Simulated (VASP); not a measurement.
# Ti4O in VASP: notebook

Ti4O is run at these levels: PBE; tasks: single point, relaxation of the atoms.

All numbers are computed with VASP 6.6.1; they aren't measurements. Logs are shortened: lines on timing, memory, paths and dates and some standing lists are left out, and cuts for length are marked.

### Step 1. The cell of the first run

The cell holds a slab with vacuum, 5 atoms: a = 2.908 Å, b = 4.112 Å, c = 19.654 Å, α = 90.00°, β = 90.00°, γ = 90.00°.

### Step 2. Single point, PBE

Input file INCAR:

```
PREC = Accurate ; ENCUT = 1000
EDIFF = 1E-6 ; ISMEAR = 0
SIGMA = 0.1 ; LREAL = False
LASPH = True ; NELM = 120
ALGO = Normal ; ISIF = 2
LWAVE = False ; LCHARG = True
LDIPOL = True ; IDIPOL = 3
DIPOL = 0.5 0.5 0.347 ; GGA = PE
LELF = True ; LVHAR = True
LVACPOTAV = True ; NBANDS = 35
GGA_COMPAT = False ; NELMDL = -8
```

Input file KPOINTS:

```
regular mesh
0
Gamma
  9 7 1
```

Input file POSCAR:

```
Ti4O
1.0
    2.9075446938      0.0000000000      0.0000000000
    0.0000000000      4.1118891392      0.0000000000
    0.0000000000      0.0000000000     19.6535692687
Ti O
4 1
Direct
    0.5000000000      0.5000000000      0.2035253722
    0.0000000000      0.0000000000      0.2774952616
    0.5000000000      0.5000000000      0.3439484703
    0.0000000000      0.0000000000      0.4148645550
    0.1666666667      0.0000000000      0.4937433193
```

Potentials or basis: VASP PAW PBE potentials, release 64 (Ti_sv, O_h).

On the command line:

```bash
cat potpaw_PBE.64/Ti_sv/POTCAR potpaw_PBE.64/O_h/POTCAR > POTCAR
mpirun -np 1 vasp_std > vasp.out
```

OUTCAR:

```text
PREC = Accurate
   ENCUT = 1000
   EDIFF = 1E-6
   ISMEAR = 0
   LREAL = False
   LASPH = True
   NELM = 120
   ISIF = 2
   GGA = PE
   NELMDL = -8

 ion  position               nearest neighbor table
   1  0.500  0.500  0.204-   3 2.76   2 2.91   2 2.91   2 2.91   2 2.91
   2  0.000  0.000  0.277-   4 2.70   3 2.84   3 2.84   3 2.84   3 2.84   1 2.91   1 2.91   1 2.91
                             1 2.91
   3  0.500  0.500  0.344-   1 2.76   2 2.84   2 2.84   2 2.84   2 2.84   4 2.88   4 2.88   4 2.88
                             4 2.88
   4  0.000  0.000  0.415-   5 1.62   2 2.70   3 2.88   3 2.88   3 2.88   3 2.88
   5  0.167  0.000  0.494-   4 1.62

  LATTYP: Found a simple orthorhombic cell.
 ALAT       =     2.9075446938
 B/A-ratio  =     1.4142135624
 C/A-ratio  =     6.7595071920

  Lattice vectors:

 A1 = (   2.9075446938,   0.0000000000,   0.0000000000)
 A2 = (   0.0000000000,   4.1118891392,   0.0000000000)
 A3 = (   0.0000000000,   0.0000000000,  19.6535692687)

Analysis of symmetry for initial positions (statically):
=====================================================================
 Subroutine PRICEL returns:
 Original cell was already a primitive cell.

 Routine SETGRP: Setting up the symmetry group for a
 simple orthorhombic supercell.

 Subroutine GETGRP returns: Found  2 space group operations
 (whereof  2 operations were pure point group operations)
 out of a pool of  8 trial point group operations.

The static configuration has the point symmetry C_1h.

Analysis of symmetry for dynamics (positions and initial velocities):
=====================================================================
 Subroutine PRICEL returns:
 Original cell was already a primitive cell.

 Routine SETGRP: Setting up the symmetry group for a
 simple orthorhombic supercell.

 Subroutine GETGRP returns: Found  2 space group operations
 (whereof  2 operations were pure point group operations)
 out of a pool of  8 trial point group operations.

The dynamic configuration has the point symmetry C_1h.

 Subroutine INISYM returns: Found  2 space group operations
 (whereof  2 operations are pure point group operations),
 and found     1 'primitive' translations

----------------------------------------------------------------------------------------

                                     Primitive cell

  volume of cell :     234.9683

  direct lattice vectors                    reciprocal lattice vectors
     2.907544694  0.000000000  0.000000000     0.343932804  0.000000000  0.000000000
     0.000000000  4.111889139  0.000000000     0.000000000  0.243197218  0.000000000
     0.000000000  0.000000000 19.653569269     0.000000000  0.000000000  0.050881343

  length of vectors
     2.907544694  4.111889139 19.653569269     0.343932804  0.243197218  0.050881343

  position of ions in fractional coordinates (direct lattice)
     0.500000000  0.500000000  0.203525372
     0.000000000  0.000000000  0.277495262
     0.500000000  0.500000000  0.343948470
     0.000000000  0.000000000  0.414864555
     0.166666667  0.000000000  0.493743319

  ion indices of the primitive-cell ions
   primitive index   ion index
                 1           1
                 2           2
                 3           3
                 4           4
                 5           5

----------------------------------------------------------------------------------------

 KPOINTS: regular mesh

Automatic generation of k-mesh.
 Grid dimensions read from file:
 generate k-points for:    9    7    1

 Generating k-lattice:

  Cartesian coordinates                     Fractional coordinates (reciprocal lattice)
     0.038214756  0.000000000  0.000000000     0.111111111  0.000000000  0.000000000
     0.000000000  0.034742460  0.000000000     0.000000000  0.142857143  0.000000000
     0.000000000  0.000000000  0.050881343     0.000000000  0.000000000  1.000000000

  Length of vectors
     0.038214756  0.034742460  0.050881343

  Shift w.r.t. Gamma in fractional coordinates (k-lattice)
     0.000000000  0.000000000  0.000000000

 Subroutine IBZKPT returns following result:
 ===========================================

 Found     20 irreducible k-points:

 Following reciprocal coordinates:
            Coordinates               Weight
  0.000000  0.000000  0.000000      1.000000
  0.111111  0.000000  0.000000      2.000000
  0.222222  0.000000  0.000000      2.000000
  0.333333  0.000000  0.000000      2.000000
  0.444444  0.000000  0.000000      2.000000
  0.000000  0.142857  0.000000      2.000000
[... 12 lines left out ...]
  0.333333  0.428571  0.000000      4.000000
  0.444444  0.428571  0.000000      4.000000
   k-points           NKPTS =     20   k-points in BZ     NKDIM =     20   number of bands    NBANDS=     35
   number of dos      NEDOS =    301   number of ions     NIONS =      5
   total plane-waves  NPLWV = 264600
   dimension x,y,z NGX =    30 NGY =   42 NGZ =  210
   dimension x,y,z NGXF=    60 NGYF=   84 NGZF=  420
   ions per type =               4   1
   NGX,Y,Z   is equivalent  to a cutoff of  17.15, 16.98, 17.76 a.u.
   NGXF,Y,Z  is equivalent  to a cutoff of  34.31, 33.96, 35.53 a.u.
 SYSTEM =  unknown system
   PREC   = accura    normal or accurate (medium, high low for compatibility)
   ISTART =      0    job   : 0-new  1-cont  2-samecut
   ICHARG =      2    charge: 1-file 2-atom 10-const
   ISPIN  =      1    spin polarized calculation?
   LNONCOLLINEAR =      F non collinear calculations
   LSORBIT =      F    spin-orbit coupling
   LASPH  =      T    aspherical Exc in radial PAW
   ENCUT  = 1000.0 eV  73.50 Ry    8.57 a.u.   7.50 10.60 50.68*2*pi/ulx,y,z
   NELM   =    120;   NELMIN=  2; NELMDL= -8     # of ELM steps
   EDIFF  = 0.1E-05   stopping-criterion for ELM
   LREAL  =      F    real-space projection
   EDIFFG = 0.1E-04   stopping-criterion for IOM
   NSW    =      0    number of steps for IOM
   IBRION =     -1    ionic relax: 0-MD 1-quasi-New 2-CG
   NFREE  =      0    steps in history (QN), initial steepest desc. (CG)
   ISIF   =      2    stress and relaxation
   ISYM   =      2    0-nonsym 1-usesym 2-fastsym
   POTIM  = 0.5000    time-step for ionic-motion
   TEBEG  =    0.0;   TEEND  =   0.0 temperature during run
   PSTRESS=    0.0 pullay stress
   NELECT =      54.0000    total number of electrons
   NUPDOWN=      -1.0000    fix difference up-down
   EMIN   =  10.00;   EMAX   =-10.00  energy-range for DOS
   EFERMI =   0.00;   METHOD = LEGACY
   ISMEAR =     0;   SIGMA  =   0.10  broadening in eV -4-tet -1-fermi 0-gaus
   EFERMI_NEDOS =   21; number of points for ismear=-14 and -15
   IALGO  =     38    algorithm
   IMIX   =      4    mixing-type and parameters
     AMIX     =   0.40;   BMIX     =  1.00
     AMIX_MAG =   1.60;   BMIX_MAG =  1.00
  volume/ion in A,a.u.               =      46.99       317.13
  Fermi-wavevector in a.u.,A,eV,Ry     =   1.002774  1.894968 13.681412  1.005555
  Thomas-Fermi vector in A             =   2.135283
   LORBIT       =      0    0 simple, 1 ext, 2 COOP (PROOUT), +10 PAW based schemes
   GGA     = PE    functional components
   LHFCALC =     F    Hartree Fock is set to
   AEXX    =    0.0000 exact exchange contribution
   IVDW    =     0    specifies the selected vdW correction
   LEPSILON=     F    determine dielectric tensor
   LRPA    =     F    only Hartree local field effects (RPA)
 non-spin polarized calculation
 Gauss-broadening in eV      SIGMA  =   0.10
  energy-cutoff  :     1000.00
  volume of cell :      234.97
 maximum number of plane-waves:     16925
 NGX is ok and might be reduce to    30

 dipolmoment           0.000000      0.000000     -0.240681 electrons x Angstroem

 number of electron      54.0000005 magnetization

 dipolmoment           0.000000      0.000000      0.291164 electrons x Angstroem

 Free energy of the ion-electron system (eV)
  ---------------------------------------------------
  ext. energy  EPLUGINS =         0.00000000
  ---------------------------------------------------
  free energy    TOTEN  =       -36.10671289 eV

  energy without entropy =      -36.06884285  energy(sigma->0) =      -36.08777787

 E-fermi :  -1.1626     XC(G=0):  -4.7537

 val. band max:       -1.1860188194   @ k =   0.3333   0.0000   0.0000
 cond. band min:      -1.1612384333   @ k =   0.4444   0.0000   0.0000
 fundamental gap:      0.0247803861
 Fermi energy:        -1.1625998822

 k-point     1 :       0.0000    0.0000    0.0000
  band No.  band energies     occupation
      1     -58.2103      2.00000
      2     -57.8776      2.00000
      3     -57.7098      2.00000
      4     -57.6262      2.00000
      5     -34.6179      2.00000
      6     -34.5253      2.00000
[... 27 lines left out ...]
     34       0.5051      0.00000
     35       0.7421      0.00000

 k-point     2 :       0.1111    0.0000    0.0000
  band No.  band energies     occupation
      1     -58.2051      2.00000
      2     -57.8713      2.00000
      3     -57.7048      2.00000
      4     -57.6239      2.00000
      5     -34.6150      2.00000
      6     -34.5122      2.00000
[... 27 lines left out ...]
     34       0.6919      0.00000
     35       0.7065      0.00000

 k-point     3 :       0.2222    0.0000    0.0000
  band No.  band energies     occupation
      1     -58.1919      2.00000
      2     -57.8553      2.00000
      3     -57.6920      2.00000
      4     -57.6183      2.00000
      5     -34.6096      2.00000
      6     -34.4788      2.00000
[... 27 lines left out ...]
     34       0.5926      0.00000
     35       0.9078      0.00000

 k-point     4 :       0.3333    0.0000    0.0000
  band No.  band energies     occupation
      1     -58.1768      2.00000
      2     -57.8368      2.00000
      3     -57.6768      2.00000
      4     -57.6126      2.00000
      5     -34.6082      2.00000
      6     -34.4580      2.00000
[... 27 lines left out ...]
     34       0.7125      0.00000
     35       1.2799      0.00000

 k-point     5 :       0.4444    0.0000    0.0000
  band No.  band energies     occupation
      1     -58.1669      2.00000
      2     -57.8245      2.00000
      3     -57.6665      2.00000
      4     -57.6095      2.00000
      5     -34.6117      2.00000
      6     -34.5269      2.00000
[... 486 lines left out ...]
 k-point    18 :       0.2222    0.4286    0.0000
  band No.  band energies     occupation
      1     -58.1888      2.00000
      2     -57.8467      2.00000
      3     -57.6888      2.00000
      4     -57.6323      2.00000
      5     -34.6282      2.00000
      6     -34.4969      2.00000
[... 27 lines left out ...]
     34       0.4745      0.00000
     35       0.5418      0.00000

 k-point    19 :       0.3333    0.4286    0.0000
  band No.  band energies     occupation
      1     -58.1753      2.00000
      2     -57.8328      2.00000
      3     -57.6749      2.00000
      4     -57.6188      2.00000
      5     -34.5995      2.00000
      6     -34.4931      2.00000
[... 27 lines left out ...]
     34       0.6123      0.00000
     35       0.8347      0.00000

 k-point    20 :       0.4444    0.4286    0.0000
  band No.  band energies     occupation
      1     -58.1665      2.00000
      2     -57.8236      2.00000
      3     -57.6658      2.00000
      4     -57.6099      2.00000
      5     -34.5797      2.00000
      6     -34.5447      2.00000
[... 27 lines left out ...]
     34       0.6622      0.00000
     35       0.9306      0.00000

------------------------ aborting loop because EDIFF is reached ----------------------------------------

  FORCE on cell =-STRESS in cart. coord.  units (eV):
  Direction    XX          YY          ZZ          XY          YZ          ZX
  --------------------------------------------------------------------------------------
  -------------------------------------------------------------------------------------
  Total        2.2567785     -0.9284019      1.3603748      0.0000000      0.0000000      1.6567461
  in kB       15.3882873     -6.3304903      9.2759826      0.0000000      0.0000000     11.2968484
  external PRESSURE =       6.1112598 kB  Pullay stress =       0.0000000 kB

 VOLUME and BASIS-vectors are now :
 -----------------------------------------------------------------------------
  energy-cutoff  :     1000.00
  volume of cell :      234.97
      direct lattice vectors                 reciprocal lattice vectors
     2.907544694  0.000000000  0.000000000     0.343932804  0.000000000  0.000000000
     0.000000000  4.111889139  0.000000000     0.000000000  0.243197218  0.000000000
     0.000000000  0.000000000 19.653569269     0.000000000  0.000000000  0.050881343

 POSITION                                       TOTAL-FORCE (eV/Angst)
 -----------------------------------------------------------------------------------
      1.45377      2.05594      4.00000         0.004864      0.000000      0.475122
      0.00000      0.00000      5.45377         0.035866      0.000000     -0.484792
      1.45377      2.05594      6.75982        -0.027355      0.000000     -1.222062
      0.00000      0.00000      8.15357        -1.133062      0.000000      1.048475
      0.48459      0.00000      9.70382         1.119687      0.000000      0.183257
 -----------------------------------------------------------------------------------
    total drift:                               -0.000143      0.000000      0.000073

  FREE ENERGIE OF THE ION-ELECTRON SYSTEM (eV)
  ---------------------------------------------------
  free  energy   TOTEN  =       -36.1067128932 eV

  energy  without entropy=      -36.0688428461  energy(sigma->0) =      -36.08777787

 vacuum level on the upper side and lower side of the slab         6.617         2.210
```

It took 10 min on 1 thread of Intel Xeon 6975P-C (Granite Rapids), shared host; peak memory 0.78 GiB.

What came out:

```yaml
Free_energy: -36.1067 eV
Largest_force: 1.544 eV/Å
Band_gap_on_the_k_mesh: zero (bands 27 and 28 overlap by 0.56 eV)
```

Forces in eV/Å, atoms in the order of the input:
```
Ti   0.005  0.000  0.475
Ti   0.036  0.000 -0.485
Ti  -0.027  0.000 -1.222
Ti  -1.133  0.000  1.048
O    1.120  0.000  0.183
```

[end of part 1 of 2]

The gap in the log of VASP goes by the Fermi energy; the results here count the filled bands.